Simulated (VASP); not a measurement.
Zn4HO4, 9 atoms in the cell. The cell holds a slab with vacuum, 9 atoms: a = 3.187 Å, b = 3.187 Å, c = 23.687 Å, α = 90.00°, β = 90.00°, γ = 120.00°. 

```yaml
Program: VASP 6.6.1
Task: single point
Functional: LDA
Potentials_or_basis: VASP PAW LDA potentials, release 64 (O, Zn, H)
Cutoff: 520 eV
k_mesh: 9 × 9 × 1
Occupations: gaussian, width 0.05 eV
Spin: collinear spin
Starting_moments: "[0.0, 0.0, 0.0, 0.0, 0.0, 0.0, 0.0, 0.0, 1.0] μB"
Dipole_correction: yes
Further_INCAR_settings: ALGO = Normal; EDIFF = 1e-06; NBANDS = 50; NELMDL = -8
```

Potentials or basis: VASP PAW LDA potentials, release 64 (O, Zn, H).

Command:

```bash
$ cat potpaw_LDA.64/O/POTCAR potpaw_LDA.64/Zn/POTCAR potpaw_LDA.64/H/POTCAR > POTCAR
$ mpirun -np 1 vasp_std > vasp.out
```

Hardware: 1 thread of Oxide Virtual Turin-like Processor, with other jobs on the host.

Q: Estimate the wall time of this run.

A: It took 16 min on 1 thread of Oxide Virtual Turin-like Processor, on a shared host, peak memory 0.48 GiB. Counts: scf iterations 36, k points 25.
